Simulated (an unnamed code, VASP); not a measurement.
**Al4N3 in VASP and in the unnamed code**

```
Al N
1.0
     2.32428   -2.32428    0.00000
     2.32428    2.32428    0.00000
     0.00000    0.00000   35.03713
Al N
4 3
Direct
  0.75000 0.25000 0.24368
  0.25000 0.75000 0.19282
  0.25000 0.25000 0.30878
  0.75000 0.75000 0.30878
  0.75000 0.25000 0.18884
  0.25000 0.25000 0.36245
  0.75000 0.75000 0.36245
```

Alike in both runs: functional PBE; k mesh 12 × 12 × 1; occupations gaussian, width 0.1 eV; no spin polarisation.

The unnamed code relaxed the structure, and its values are those at the end. VASP's run is a single point on that final structure, the one shown.

|  | VASP | unnamed code |
| --- | --- | --- |
| version | VASP 6.6.1 | unnamed code |
| potentials or method | VASP PAW PBE potentials, release 64 (Al, N), cutoff 520 eV | scalar-relativistic, plane waves, PAW |
| valence electrons in the cell | 27 | 27 |

|  | VASP | unnamed code | unnamed code less VASP |
| --- | --- | --- | --- |
| gap on the k mesh at the Fermi level (eV) | none | none | - |
| rms of the force components (eV/Å) | 0.009 | 0.001 | -0.0087 |

A gap of «none» marks a metal or a gap that the smearing closes. The unnamed code's warnings: xc potential rough in thin density.

Cost of the runs:

|  | VASP | unnamed code |
| --- | --- | --- |
| wall time | not given | 234 s |
| run on | 1 core | 1 thread |
| processor | Intel Xeon 6975P-C (Granite Rapids) | Arm Neoverse V1 |
| launch command | `mpirun -np 1 vasp_std > vasp.out` | `dft run input.yaml --threads 1 --pin off --max-ram 2048MiB --backend cpu --events-out ev --progress --plain --runs-dir out` |

Each run was timed once on a host shared with other jobs, which can slow it. The unnamed code's time covers its whole relaxation, of 7 steps. The unnamed code was a development build.
